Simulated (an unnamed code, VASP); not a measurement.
# One calculation of TaTeS, two programs

```
Ta S Te
1.0
     3.34647    0.00000    0.00000
    -1.67323    2.89813    0.00000
     0.00000    0.00000   32.00000
Ta S Te
1 1 1
Direct
  0.00000 0.00000 0.50549
  0.33333 0.66667 0.55186
  0.33333 0.66667 0.44265
```

Change from the starting cell: biaxial strain -0.040, atoms relaxed.

Alike in both runs: functional PBE; dispersion D3(BJ); k mesh 15 × 15 × 1; occupations gaussian, width 0.1 eV; no spin polarisation.

The unnamed code relaxed the structure, and its values are those at the end. VASP's run is a single point on that final structure, the one shown.

|  | VASP | unnamed code |
| --- | --- | --- |
| version | VASP 6.6.1 | unnamed code |
| potentials or method | VASP PAW PBE potentials, release 64 (Ta_pv, S, Te) | scalar-relativistic, plane waves, PAW |
| plane-wave cutoff (eV) | 400 | 420 |
| valence electrons in the cell | 23 | 35 |

```csv
,VASP,unnamed code,unnamed code less VASP
gap on the k mesh at the Fermi level (eV),none,none,-
rms of the force components (eV/Å),0.009,0.000,-0.0088
"work function, face that differs most (eV)",5.29,5.31,+0.015
```

A gap of «none» marks a metal or a gap that the smearing closes. VASP's potentials hold 23 valence electrons a cell and the unnamed code's 35, so a difference there can come from the potentials and not from the codes. The unnamed code's warnings: stress scf threshold loose.

Spin-orbit coupling is off throughout.
